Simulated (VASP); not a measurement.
Wanted: the native input for a VASP 6.6.1 run.

| Quantity | Value |
| --- | --- |
| Task | single point |
| Functional | PBE |
| Dispersion | D3(BJ) |
| Potentials or basis | VASP PAW PBE potentials, release 64 (P) |
| Cutoff | 520 eV |
| k mesh | 14 × 14 × 10 |
| Occupations | gaussian, width 0.1 eV |
| Spin | no spin polarisation |
| Dipole correction | no |
| Further INCAR settings | ALGO = Normal; EDIFF = 1e-06; NBANDS = 18 |

The structure of P lies in POSCAR:

```
P
1.0
    1.6586716458     -5.2277190630      0.0000000000
    1.6586716458      5.2277190630      0.0000000000
    0.0000000000      0.0000000000      4.3116897284
P
4
Direct
    0.8968782702      0.1031217298      0.0773816678
    0.6031217298      0.3968782702      0.5773816678
    0.1031217298      0.8968782702      0.9226183322
    0.3968782702      0.6031217298      0.4226183322
```

These files were run (other wordings do the same):

INCAR

```
PREC = Accurate ; ENCUT = 520
EDIFF = 1E-6 ; ISMEAR = 0
SIGMA = 0.1 ; LREAL = F
LASPH = T ; NELM = 80
ALGO = Normal ; ISIF = 2
LWAVE = F ; LCHARG = T
GGA = PE ; IVDW = 12
LELF = T ; LVHAR = T
NBANDS = 18
```

KPOINTS

```
regular mesh
0
Gamma
  14 14 10
```

Potentials or basis: VASP PAW PBE potentials, release 64 (P).

Command:

```console
$ cat potpaw_PBE.64/P/POTCAR > POTCAR
$ mpirun -np 1 vasp_std > vasp.out
```

Results of the run:

- Pressure: -1.7 GPa
- Largest force: 0.057 eV/Å
- Band gap on the k mesh: zero (bands 10 and 11 overlap by 0.03 eV)
- Dispersion energy per atom: -0.374 eV

It took 5.8 min on 1 thread of AMD EPYC 7R13 Processor (Zen 3), with other jobs on the host, peak memory 0.43 GiB.
